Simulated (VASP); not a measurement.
# MoS2 (P1) in VASP: single point with PBE+D3(BJ)

Aim: the single point of MoS2 with PBE+D3(BJ).

Everything below comes from runs of VASP 6.6.1. Logs are shortened: lines on timing, memory, paths and dates and some standing lists are left out, and cuts for length are marked.

## Step 1: The cell of the first run

The typed cell holds 12 atoms: a = 6.306 Å, b = 6.306 Å, c = 7.015 Å, α = 63.29°, β = 63.29°, γ = 60.00°.

## Step 2: Single point, PBE+D3(BJ) (atom 1 (Mo) moved -0.100 Å towards its neighbour atom 2 (Mo) at 3.153 Å)

Input file INCAR:

```
PREC     = Accurate       # precision mode
ENCUT    = 520            # plane-wave cutoff, eV
EDIFF    = 1E-6           # SCF threshold, eV
ISMEAR   = 0              # smearing method
SIGMA    = 0.05           # smearing width, eV
LREAL    = F              # projectors in reciprocal space
LASPH    = T              # aspherical terms in the spheres
NELM     = 80             # most SCF steps
ALGO     = Normal         # electronic algorithm
ISIF     = 2              # what is computed and relaxed
LWAVE    = F              # write WAVECAR
LCHARG   = F              # write CHGCAR
GGA      = PE             # functional
IVDW     = 12             # dispersion correction
NBANDS   = 64             # bands
KPAR     = 2
```

Input file KPOINTS:

```
Automatic mesh
0
Gamma
  6 6 6
```

Input file POSCAR:

```
MoS2
1.0
   -6.3058975166      0.0000000000      0.0000000000
   -3.1529487583     -5.4610674430      0.0000000000
   -3.1529487583     -1.8203558143      5.9965349799
Mo S
4 8
Direct
    0.5158408993      0.4999827285      0.0000518146
    0.9999827285      0.4999827285      0.0000518146
    0.4999827285      0.9999827285      0.0000518146
    0.9999827285      0.9999827285      0.0000518146
    0.7464408739      0.7464408739      0.2606773784
    0.2464408739      0.7464408739      0.2606773784
    0.7464408739      0.2464408739      0.2606773784
    0.2464408739      0.2464408739      0.2606773784
    0.9202763977      0.9202763977      0.7391708069
    0.4202763977      0.9202763977      0.7391708069
    0.9202763977      0.4202763977      0.7391708069
    0.4202763977      0.4202763977      0.7391708069
```

Potentials or basis: VASP PAW PBE potentials, release 64 (Mo_sv, S).

On the command line:

```
$ cat potpaw_PBE.64/Mo_sv/POTCAR potpaw_PBE.64/S/POTCAR > POTCAR
$ mpirun -np 2 vasp_std > vasp.out
```

OUTCAR:

```text
PREC = Accurate
   ENCUT = 520
   EDIFF = 1E-6
   ISMEAR = 0
   LREAL = F
   LASPH = T
   NELM = 80
   ISIF = 2
   GGA = PE
   IVDW = 12
 IVDW          = 12

 ion  position               nearest neighbor table
   1  0.516  0.500  0.000-   7 2.33  11 2.34   6 2.40  10 2.40   8 2.47  12 2.47   2 3.05   4 3.10
                             3 3.10   3 3.20   4 3.20   2 3.25
   2  1.000  0.500  0.000-   5 2.40   8 2.40   7 2.40  12 2.40   9 2.40  11 2.40   1 3.05   4 3.15
                             3 3.15   4 3.15   3 3.15   1 3.25
   3  0.500  1.000  0.000-   8 2.40   5 2.40   6 2.40   9 2.40  12 2.40  10 2.40   1 3.10   2 3.15
                             2 3.15   4 3.15   4 3.15   1 3.20
   4  1.000  1.000  0.000-   7 2.40   6 2.40   5 2.40  10 2.40  11 2.40   9 2.40   1 3.10   2 3.15
                             2 3.15   3 3.15   3 3.15   1 3.20
   5  0.746  0.746  0.261-   2 2.40   3 2.40   4 2.40
   6  0.246  0.746  0.261-   4 2.40   3 2.40   1 2.40
   7  0.746  0.246  0.261-   1 2.33   4 2.40   2 2.40
   8  0.246  0.246  0.261-   3 2.40   2 2.40   1 2.47
   9  0.920  0.920  0.739-   3 2.40   2 2.40   4 2.40
  10  0.420  0.920  0.739-   4 2.40   3 2.40   1 2.40
  11  0.920  0.420  0.739-   1 2.34   4 2.40   2 2.40
  12  0.420  0.420  0.739-   2 2.40   3 2.40   1 2.47

  LATTYP: Found a trigonal (rhomboedric) cell.
 ALAT       =     7.0152129639
 COS(alpha) =     0.5959993148

  Lattice vectors:

 A1 = (   3.1529487583,  -1.8203558143,   5.9965349799)
 A2 = (   0.0000000000,   3.6407116287,   5.9965349799)
 A3 = (  -3.1529487583,  -1.8203558143,   5.9965349799)

Analysis of symmetry for initial positions (statically):
=====================================================================
 Subroutine PRICEL returns:
 Original cell was already a primitive cell.

 Routine SETGRP: Setting up the symmetry group for a
 trigonal (rhombohedral) supercell.

 Subroutine GETGRP returns: Found  1 space group operations
 (whereof  1 operations were pure point group operations)
 out of a pool of 12 trial point group operations.

The static configuration has the point symmetry C_1 .

Analysis of symmetry for dynamics (positions and initial velocities):
=====================================================================
 Subroutine PRICEL returns:
 Original cell was already a primitive cell.

 Routine SETGRP: Setting up the symmetry group for a
 trigonal (rhombohedral) supercell.

 Subroutine GETGRP returns: Found  1 space group operations
 (whereof  1 operations were pure point group operations)
 out of a pool of 12 trial point group operations.

The dynamic configuration has the point symmetry C_1 .

 Subroutine INISYM returns: Found  1 space group operations
 (whereof  1 operations are pure point group operations),
 and found     1 'primitive' translations

----------------------------------------------------------------------------------------

                                     Primitive cell

  volume of cell :     206.5023

  direct lattice vectors                    reciprocal lattice vectors
    -6.305897517  0.000000000  0.000000000    -0.158581708  0.091557192 -0.055587658
    -3.152948758 -5.461067443  0.000000000     0.000000000 -0.183114384 -0.055587658
    -3.152948758 -1.820355814  5.996534980     0.000000000  0.000000000  0.166762973

  length of vectors
     6.305897517  6.305897517  7.015212964     0.191365789  0.191365789  0.166762973

  position of ions in fractional coordinates (direct lattice)
     0.515840899  0.499982729  0.000051815
     0.999982729  0.499982729  0.000051815
     0.499982729  0.999982729  0.000051815
     0.999982729  0.999982729  0.000051815
     0.746440874  0.746440874  0.260677378
     0.246440874  0.746440874  0.260677378
     0.746440874  0.246440874  0.260677378
     0.246440874  0.246440874  0.260677378
     0.920276398  0.920276398  0.739170807
     0.420276398  0.920276398  0.739170807
     0.920276398  0.420276398  0.739170807
     0.420276398  0.420276398  0.739170807

  ion indices of the primitive-cell ions
   primitive index   ion index
                 1           1
                 2           2
                 3           3
                 4           4
                 5           5
                 6           6
                 7           7
                 8           8
                 9           9
                10          10
                11          11
                12          12

----------------------------------------------------------------------------------------

 KPOINTS: Automatic mesh

Automatic generation of k-mesh.
 Grid dimensions read from file:
 generate k-points for:    6    6    6

 Generating k-lattice:

  Cartesian coordinates                     Fractional coordinates (reciprocal lattice)
    -0.026430285  0.015259532 -0.009264610     0.166666667 -0.000000000 -0.000000000
     0.000000000 -0.030519064 -0.009264610     0.000000000  0.166666667  0.000000000
     0.000000000  0.000000000  0.027793829     0.000000000  0.000000000  0.166666667

  Length of vectors
     0.031894298  0.031894298  0.027793829

  Shift w.r.t. Gamma in fractional coordinates (k-lattice)
     0.000000000  0.000000000  0.000000000

 Subroutine IBZKPT returns following result:
 ===========================================

 Found    112 irreducible k-points:

 Following reciprocal coordinates:
            Coordinates               Weight
  0.000000  0.000000  0.000000      1.000000
  0.166667  0.000000  0.000000      2.000000
  0.000000  0.166667 -0.000000      2.000000
 -0.166667 -0.166667 -0.166667      2.000000
  0.333333 -0.000000  0.000000      2.000000
  0.000000  0.333333  0.000000      2.000000
[... 16 lines left out ...]
 -0.166667  0.500000  0.000000      2.000000
 -0.333333  0.500000  0.500000      2.000000
 [... further k-points ...]
   k-points           NKPTS =    112   k-points in BZ     NKDIM =    112   number of bands    NBANDS=     64
   number of dos      NEDOS =    301   number of ions     NIONS =     12
   total plane-waves  NPLWV = 124416
   dimension x,y,z NGX =    48 NGY =   48 NGZ =   54
   dimension x,y,z NGXF=    96 NGYF=   96 NGZF=  108
   ions per type =               4   8
   NGX,Y,Z   is equivalent  to a cutoff of  12.65, 12.65, 12.80 a.u.
   NGXF,Y,Z  is equivalent  to a cutoff of  25.31, 25.31, 25.59 a.u.
 SYSTEM =  unknown system
   PREC   = accura    normal or accurate (medium, high low for compatibility)
   ISTART =      0    job   : 0-new  1-cont  2-samecut
   ICHARG =      2    charge: 1-file 2-atom 10-const
   ISPIN  =      1    spin polarized calculation?
   LNONCOLLINEAR =      F non collinear calculations
   LSORBIT =      F    spin-orbit coupling
   LASPH  =      T    aspherical Exc in radial PAW
   ENCUT  =  520.0 eV  38.22 Ry    6.18 a.u.  11.72 11.72 13.04*2*pi/ulx,y,z
   NELM   =     80;   NELMIN=  2; NELMDL= -5     # of ELM steps
   EDIFF  = 0.1E-05   stopping-criterion for ELM
   LREAL  =      F    real-space projection
   EDIFFG = 0.1E-04   stopping-criterion for IOM
   NSW    =      0    number of steps for IOM
   IBRION =     -1    ionic relax: 0-MD 1-quasi-New 2-CG
   NFREE  =      0    steps in history (QN), initial steepest desc. (CG)
   ISIF   =      2    stress and relaxation
   ISYM   =      2    0-nonsym 1-usesym 2-fastsym
   POTIM  = 0.5000    time-step for ionic-motion
   TEBEG  =    0.0;   TEEND  =   0.0 temperature during run
   PSTRESS=    0.0 pullay stress
   NELECT =     104.0000    total number of electrons
   NUPDOWN=      -1.0000    fix difference up-down
   EMIN   =  10.00;   EMAX   =-10.00  energy-range for DOS
   EFERMI =   0.00;   METHOD = LEGACY
   ISMEAR =     0;   SIGMA  =   0.05  broadening in eV -4-tet -1-fermi 0-gaus
   EFERMI_NEDOS =   21; number of points for ismear=-14 and -15
   IALGO  =     38    algorithm
   IMIX   =      4    mixing-type and parameters
     AMIX     =   0.40;   BMIX     =  1.00
     AMIX_MAG =   1.60;   BMIX_MAG =  1.00
  volume/ion in A,a.u.               =      17.21       116.13
  Fermi-wavevector in a.u.,A,eV,Ry     =   1.302500  2.461368 23.082362  1.696506
  Thomas-Fermi vector in A             =   2.433564
   LORBIT       =      0    0 simple, 1 ext, 2 COOP (PROOUT), +10 PAW based schemes
   GGA     = PE    functional components
   LHFCALC =     F    Hartree Fock is set to
   AEXX    =    0.0000 exact exchange contribution
   IVDW    =    12    specifies the selected vdW correction
   LEPSILON=     F    determine dielectric tensor
   LRPA    =     F    only Hartree local field effects (RPA)
 non-spin polarized calculation
 Gauss-broadening in eV      SIGMA  =   0.05
  energy-cutoff  :      520.00
  volume of cell :      206.50
 maximum number of plane-waves:      5592
   NGX = 23   NGY = 23   NGZ = 27

 number of electron     103.9999996 magnetization

 Free energy of the ion-electron system (eV)
  ---------------------------------------------------
  ext. energy  EPLUGINS =         0.00000000
  ---------------------------------------------------
  free energy    TOTEN  =       -86.93686178 eV

  energy without entropy =      -86.93686178  energy(sigma->0) =      -86.93686178

 E-fermi :   8.4799     XC(G=0): -11.0556

 val. band max:        8.0940761590   @ k =   0.0000   0.0000   0.5000
 cond. band min:       8.7991344347   @ k =  -0.3333   0.3333  -0.3333
 fundamental gap:      0.7050582757
 Fermi energy:         8.4799487987

 k-point     1 :       0.0000    0.0000    0.0000
  band No.  band energies     occupation
      1     -53.5144      2.00000
      2     -53.4767      2.00000
      3     -53.4685      2.00000
      4     -53.4641      2.00000
      5     -27.8696      2.00000
      6     -27.8455      2.00000
[... 1597 lines left out ...]
     63      10.6647      0.00000
     64      10.8812      0.00000

 [... further k-points ...]

------------------------ aborting loop because EDIFF is reached ----------------------------------------

 Edisp (eV)   -5.28331

 E8    (eV) :    -2.1306

  FORCE on cell =-STRESS in cart. coord.  units (eV):
  Direction    XX          YY          ZZ          XY          YZ          ZX
  --------------------------------------------------------------------------------------
  -------------------------------------------------------------------------------------
  Total       0.16736     0.08076     0.14106    -0.67841     0.00112     0.00548
  in kB       1.29852     0.62660     1.09442    -5.26354     0.00871     0.04251
  external pressure =        1.01 kB  Pullay stress =        0.00 kB

 VOLUME and BASIS-vectors are now :
 -----------------------------------------------------------------------------
  energy-cutoff  :      520.00
  volume of cell :      206.50
      direct lattice vectors                 reciprocal lattice vectors
    -6.305897517  0.000000000  0.000000000    -0.158581708  0.091557192 -0.055587658
    -3.152948758 -5.461067443  0.000000000     0.000000000 -0.183114384 -0.055587658
    -3.152948758 -1.820355814  5.996534980     0.000000000  0.000000000  0.166762973

 POSITION                                       TOTAL-FORCE (eV/Angst)
 -----------------------------------------------------------------------------------
     -4.82942     -2.73053      0.00031         2.531400     -0.088578      0.000514
     -7.88237     -2.73053      0.00031        -0.268913      0.023439     -0.000856
     -6.30590     -5.46107      0.00031        -0.108297     -0.088148      0.011617
     -9.45885     -5.46107      0.00031        -0.123210      0.081478     -0.011953
     -7.88237     -4.55089      1.56316         0.028801     -0.003503     -0.010382
     -4.72942     -4.55089      1.56316        -0.158772     -0.014640     -0.003834
     -6.30590     -1.82036      1.56316        -0.489156      0.192720      0.349492
     -3.15295     -1.82036      1.56316        -0.397642     -0.138907     -0.266674
    -11.03532     -6.37125      4.43246         0.033863     -0.003865      0.010759
     -7.88237     -6.37125      4.43246        -0.159184     -0.015318      0.003679
     -9.45885     -3.64071      4.43246        -0.490280      0.193846     -0.339139
     -6.30590     -3.64071      4.43246        -0.398609     -0.138525      0.256777
 -----------------------------------------------------------------------------------
    total drift:                                0.000077      0.000035      0.000084

  FREE ENERGIE OF THE ION-ELECTRON SYSTEM (eV)
  ---------------------------------------------------
  free  energy   TOTEN  =       -92.2201757352 eV

  energy  without entropy=      -92.2201757352  energy(sigma->0) =      -92.22017574
```

Run time: 7.7 min. Hardware: 2 MPI ranks of Intel Xeon 6975P-C (Granite Rapids), shared host; peak memory 1.1 GiB.

Results:

- Free energy: -92.2202 eV
- Pressure: 0.1 GPa
- Largest force: 2.533 eV/Å
- Band gap on the k mesh: 0.70 eV
- Dispersion energy per atom: -0.440 eV

Forces in eV/Å, atoms in the order of the input:
```
Mo   2.531 -0.089  0.001
Mo  -0.269  0.023 -0.001
Mo  -0.108 -0.088  0.012
Mo  -0.123  0.081 -0.012
S    0.029 -0.004 -0.010
S   -0.159 -0.015 -0.004
S   -0.489  0.193  0.349
S   -0.398 -0.139 -0.267
S    0.034 -0.004  0.011
S   -0.159 -0.015  0.004
S   -0.490  0.194 -0.339
S   -0.399 -0.139  0.257
```

Stress tensor (GPa, compression positive):
```
 0.13 -0.53  0.00
-0.53  0.06  0.00
 0.00  0.00  0.11
```

Caveat: the cell differs from its parent crystal (atom 1 (Mo) moved -0.100 Å towards its neighbour atom 2 (Mo) at 3.153 Å); forces of over 1 eV/Å act on the atoms, so gaps and moduli don't describe the material at rest. A k mesh can miss the band edges.
